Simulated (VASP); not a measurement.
Here is a VASP 6.6.1 calculation.

The input INCAR:

```
SYSTEM = Al16BO24
PREC = Accurate
ENCUT = 520
EDIFF = 1E-6
ISMEAR = -1
SIGMA = 0.01
LREAL = Auto
LASPH = .TRUE.
NELM = 120
ALGO = Normal
ISIF = 2
LWAVE = .FALSE.
LCHARG = .FALSE.
GGA = PE
NELECT = 194.0
NBANDS = 124
GGA_COMPAT = .FALSE.
```

Contents of KPOINTS:

```
regular mesh
0
G
  1 1 1
  0 0 0
```

POSCAR

```
Al16BO24
1.0
    2.4039417600      1.3879164200      4.3742070900
   -4.8078835200      2.7758328500      8.7484141900
    0.0000000000     -5.5516656900      8.7484141900
Al O B
16 24 1
Direct
    0.6333428489      0.3085589151      0.3473930204
    0.8313967342      0.4379902965      0.4339193256
    0.1543254109      0.0712915150      0.0729691094
    0.3663538681      0.1739635245      0.1651459699
    0.6668026390      0.3278693635      0.8210002431
    0.9383555758      0.4195449299      0.8984353505
    0.1520496156      0.0772182643      0.5689712474
    0.3587744146      0.1682600659      0.6855080857
    0.6319198777      0.8309551524      0.3242047853
    0.8500408759      0.9323122619      0.4215044318
    0.1769155103      0.5794216045      0.0685850854
    0.3107183715      0.6784754363      0.2027806782
    0.6486440895      0.8236704566      0.8176998665
    0.8606482736      0.9438392812      0.9149156733
    0.1409256220      0.5874522492      0.5680156933
    0.3546338774      0.6785225087      0.6775161655
    0.4400362787      0.0312718862      0.3726022461
    0.9482941489      0.1319251814      0.2695278059
    0.0349067556      0.3845675129      0.1966939034
    0.7594091577      0.2178373047      0.0328974034
    0.2328746642      0.2865323431      0.4609395817
    0.4980154485      0.4808124249      0.1660438134
    0.4584648699      0.0087189813      0.8831173614
    0.9629894591      0.1318984898      0.7686801190
    0.0740000487      0.3723596464      0.7175369058
    0.7457306591      0.2157329871      0.5355890835
    0.3227490675      0.2531768826      0.9463115633
    0.5555197487      0.4808592207      0.6262507499
    0.4424827108      0.5236513439      0.3885415194
    0.9221367497      0.6349111887      0.2753253089
    0.0473006982      0.8769630350      0.2262633031
    0.7580952956      0.6720085721      0.0423904089
    0.2461794126      0.7926025983      0.4573987197
    0.5663219455      0.9684444215      0.1198068117
    0.4579011352      0.5245702502      0.8792189785
    0.9534246450      0.6463237527      0.7478758009
    0.0557453980      0.8729955026      0.7299170688
    0.7449901879      0.7225158449      0.5276788076
    0.2421736921      0.7829208915      0.9690832759
    0.5566440863      0.9812527581      0.6165517340
    0.8318919709      0.4967572194      0.0669814349
```

Potentials or basis: VASP PAW PBE potentials, release 64 (Al, O, B).

Command:

```sh
$ cat potpaw_PBE.64/Al/POTCAR potpaw_PBE.64/O/POTCAR potpaw_PBE.64/B/POTCAR > POTCAR
$ mpirun -np 1 vasp_gam > vasp.out
```

(1) Predict the largest force.

Results:

(1) 0.105 eV/Å.

Caveat: the k points lie up to 1.22 Å⁻¹ apart, too coarse for converged energies, forces and pressures; the cell carries a net charge on a neutralising background, which shifts energy and pressure.

The PBE single point behind this (41 atoms in its input) took 2.1 min (wall time) on one MPI rank of Intel Xeon (Emerald Rapids). The host was shared with other jobs.
